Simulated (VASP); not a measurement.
A run of VASP 6.6.1 is set up as follows.

The input INCAR:

```
  PREC = Accurate
  ENCUT = 500
  EDIFF = 1E-6
  ISMEAR = -1
  SIGMA = 0.1
  LREAL = False
  LASPH = True
  NELM = 120
  ALGO = Normal
  ISIF = 2
  LWAVE = False
  LCHARG = True
  GGA = PS
  LELF = True
  LVHAR = True
  NBANDS = 10
  GGA_COMPAT = False
```

Contents of KPOINTS:

```
regular mesh
0
Gamma
  8 8 8
```

The input POSCAR:

```
I
1.0
    0.0000000000      2.2989007034      3.9883307371
    2.2114554495      0.0000000000      3.9883307371
    2.2114554495      2.2989007034      0.0000000000
I
1
Direct
    0.0000000000      0.0000000000      0.0000000000
```

Potentials or basis: VASP PAW PBE potentials, release 64 (I).

Run with:

```bash
$ cat potpaw_PBE.64/I/POTCAR > POTCAR
$ mpirun -np 1 vasp_std > vasp.out
```

(1) What does it give for the pressure?

(2) Estimate the band gap on the k mesh.

## Answers

(1) -0.5 GPa.

(2) zero (an odd number of electrons rules out a gap without spin polarisation).

Caveat: the PAW data sets were made with another functional, which shifts forces and pressure a little; spin-orbit coupling is left out, which moves the levels of the heavy elements; an odd number of electrons without spin polarisation forces a metal; a magnetic or distorted state may lie lower.

Time and hardware: the PBEsol single point behind this took 18 s of wall time on one MPI rank of Intel Xeon 8481C. The host was shared, so the time is rough.
